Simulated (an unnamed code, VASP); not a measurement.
## ZrAl3B3N: VASP beside the unnamed code

File INCAR:

```
ALGO = Normal
EDIFF = 1E-6
EDIFFG = -0.08
ENCUT = 600
GGA = PE
IBRION = 2
ISIF = 3
ISMEAR = 0
LASPH = True
LCHARG = False
LREAL = False
LWAVE = False
NELM = 60
NSW = 36
PREC = Accurate
SIGMA = 0.15
```

File KPOINTS:

```
k-points
0
Gamma
  4 4 1
```

The input POSCAR:

```
ZrAl3B3N
1.0
    2.2584535500     -2.5146858300      0.0000000000
    2.2584535500      2.5146858300      0.0000000000
    0.0000000000      0.0000000000     10.4806562500
Zr Al B N
1 3 3 1
Direct
    0.5000000000      0.5000000000      0.0000000000
    0.5000000000      0.5000000000      0.6982473900
    0.5000000000      0.5000000000      0.3017526100
    0.0000000000      0.0000000000      0.5000000000
    0.0000000000      0.0000000000      0.6514099800
    0.0000000000      0.0000000000      0.3485900200
    0.0000000000      0.0000000000      0.0000000000
    0.5000000000      0.5000000000      0.5000000000
```

Input for the unnamed code:

```yaml
crystal:
  lattice:
    - [2.25845355, -2.51468583, 0.0]
    - [2.25845355, 2.51468583, 0.0]
    - [0.0, 0.0, 10.48065625]
  atoms:
    - { symbol: Zr, position: [0.5, 0.5, 0.0] }
    - { symbol: Al, position: [0.5, 0.5, 0.69824739] }
    - { symbol: Al, position: [0.5, 0.5, 0.30175261] }
    - { symbol: Al, position: [0.0, 0.0, 0.5] }
    - { symbol: B, position: [0.0, 0.0, 0.65140998] }
    - { symbol: B, position: [0.0, 0.0, 0.34859002] }
    - { symbol: B, position: [0.0, 0.0, 0.0] }
    - { symbol: "N", position: [0.5, 0.5, 0.5] }
basis:
  ecutwfc: 420
kpoints:
  mp_grid: { grid: [4, 4, 1] }
hamiltonian:
  xc: pbe
scf:
  occupations: { method: gaussian, width: 0.15 }
  lower_state_search: "off"
output:
  forces: true
  stress: true
  eigenvalues: true
relax:
  adjacent_minimum: "off"
  f_tol: 0.08
  max_steps: 16
  cell: { stress_tol: 0.8 }
```

Alike in both runs: task relaxation of cell and atoms; functional PBE; k mesh 4 × 4 × 1; occupations gaussian, width 0.15 eV; no spin polarisation.

```csv
,VASP,unnamed code
version,VASP 6.6.1,unnamed code
potentials or method,"VASP PAW PBE potentials, release 64 (Zr_sv, Al, B, N)","scalar-relativistic, plane waves, PAW"
plane-wave cutoff (eV),600,420
valence electrons in the cell,35,35
```

The unnamed code gave:

```
gap on the k mesh at the Fermi level, each at its own relaxed structure (eV)  : none
relaxed volume (Å³/atom)                                                      : 12.01
relaxed length of the cell vector where the two differ most in proportion (Å) : 8.836
```

Question: What did VASP give for the same quantities?

Answer: gap on the k mesh at the Fermi level, each at its own relaxed structure (eV): none; relaxed volume (Å³/atom): 11.97; relaxed length of the cell vector where the two differ most in proportion (Å): 8.823.

A gap of «none» marks a metal or a gap that the smearing closes.

The k mesh is coarse, so the values compare programs but aren't converged. Noted on VASP's run: the volume moved by over 15 %.

Time and hardware:

|  | VASP | unnamed code |
| --- | --- | --- |
| wall time | not given | 59 s |
| run on | 1 core | 1 thread |
| processor | Intel Xeon 6975P-C (Granite Rapids) | Intel Xeon at 2.5 GHz (Skylake/Cascade Lake) |
| launch command | `mpirun -np 1 vasp_std > vasp.out` | `dft run input.yaml --threads 1 --pin off --max-ram 2560MiB --backend cpu --events-out ev --progress --plain --runs-dir out` |

Each run was timed once on a host shared with other jobs, which can slow it. The unnamed code's time covers its whole relaxation, of 13 steps. The unnamed code was a development build.
